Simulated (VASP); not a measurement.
Input of a VASP 6.6.1 run:

The input INCAR:

```
ALGO = Normal
EDIFF = 1E-7
EDIFFG = -0.08
ENCUT = 600
GGA = PE
IBRION = 2
ISIF = 3
ISMEAR = 0
LASPH = True
LCHARG = False
LREAL = False
LWAVE = False
NELM = 80
NSW = 36
PREC = Accurate
SIGMA = 0.2
```

The input KPOINTS:

```
k-points
0
Gamma
  3 3 3
```

File POSCAR:

```
BeZn3Te4
1.0
    5.8186087900      0.0000000000      0.0000000000
    0.0000000000      5.8186087900      0.0000000000
    0.0000000000      0.0000000000      5.8186087900
Be Zn Te
1 3 4
Direct
    0.0000000000      0.0000000000      0.0000000000
    0.0000000000      0.5000000000      0.5000000000
    0.5000000000      0.0000000000      0.5000000000
    0.5000000000      0.5000000000      0.0000000000
    0.3241948700      0.3241948700      0.3241948700
    0.6758051300      0.6758051300      0.3241948700
    0.6758051300      0.3241948700      0.6758051300
    0.3241948700      0.6758051300      0.6758051300
```

Potentials or basis: VASP PAW PBE potentials, release 64 (Be, Zn, Te).

Run with:

```bash
$ cat potpaw_PBE.64/Be/POTCAR potpaw_PBE.64/Zn/POTCAR potpaw_PBE.64/Te/POTCAR > POTCAR
$ mpirun -np 1 vasp_std > vasp.out
```

Q: Predict the relaxed cell.

A: a = 6.054 Å, b = 6.054 Å, c = 6.054 Å, α = 90.00°, β = 90.00°, γ = 90.00°.

Q: What does it give for the relaxed volume?

A: 27.74 Å³/atom.

Q: Estimate the space group after relaxing (to 0.1 Å).

A: P-43m (No. 215).

Forces on the atoms (eV/Å):
```
Be   0.000  0.000  0.000
Zn   0.000  0.000  0.000
Zn   0.000  0.000  0.000
Zn   0.000  0.000  0.000
Te  -0.013 -0.013 -0.013
Te   0.013  0.013 -0.013
Te   0.013 -0.013  0.013
Te  -0.013  0.013  0.013
```

Time and hardware: the PBE cell relaxation behind this (8 atoms in its input) needed 12 min (wall time) on one MPI rank of AMD EPYC 7R13 (Zen 3). The host was shared, so the time is rough.
